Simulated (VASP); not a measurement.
A run of VASP 6.6.1 is set up as follows.

Contents of INCAR:

```
  ALGO = Normal
  EDIFF = 1E-6
  ENCUT = 500
  GGA = PE
  GGA_COMPAT = False
  ISIF = 2
  ISMEAR = 0
  LASPH = True
  LCHARG = False
  LREAL = False
  LWAVE = False
  NBANDS = 32
  NELM = 120
  PREC = Accurate
  SIGMA = 0.1
```

File KPOINTS:

```
k-points
0
Gamma
  6 6 6
```

Contents of POSCAR:

```
Bi2Te3
1.0
    2.2378091603      1.2919997211      9.8428625595
   -2.2378091603      1.2919997211      9.8428625595
    0.0000000000     -2.5839994422      9.8428625595
Bi Te
2 3
Direct
    0.8101658250      0.8101658250      0.8101658250
    0.3998190994      0.3998190994      0.3998190994
    0.6056269222      0.6056269222      0.6056269222
    0.2029717527      0.2029717527      0.2029717527
    0.0064164007      0.0064164007      0.0064164007
```

Potentials or basis: VASP PAW PBE potentials, release 64 (Bi_d, Te).

The run is started by

```console
$ cat potpaw_PBE.64/Bi_d/POTCAR potpaw_PBE.64/Te/POTCAR > POTCAR
$ mpirun -np 1 vasp_std > vasp.out
```

Q: Predict the largest force.

A: 0.034 eV/Å.

Q: Predict the pressure.

A: 0.1 GPa.

Q: What does it give for the band gap on the k mesh?

A: Zero (bands 24 and 25 overlap by 0.03 eV).

Forces in eV/Å, atoms in the order of the input:
```
Bi   0.000  0.000 -0.025
Bi   0.000  0.000 -0.016
Te   0.000  0.000 -0.026
Te   0.000  0.000  0.033
Te   0.000  0.000  0.034
```

Caveat: spin-orbit coupling is left out, which moves the levels of the heavy elements.

The PBE single point behind this (5 atoms in its input) took 21 min on one MPI rank of virtual AMD Turin. The host was shared with other jobs.
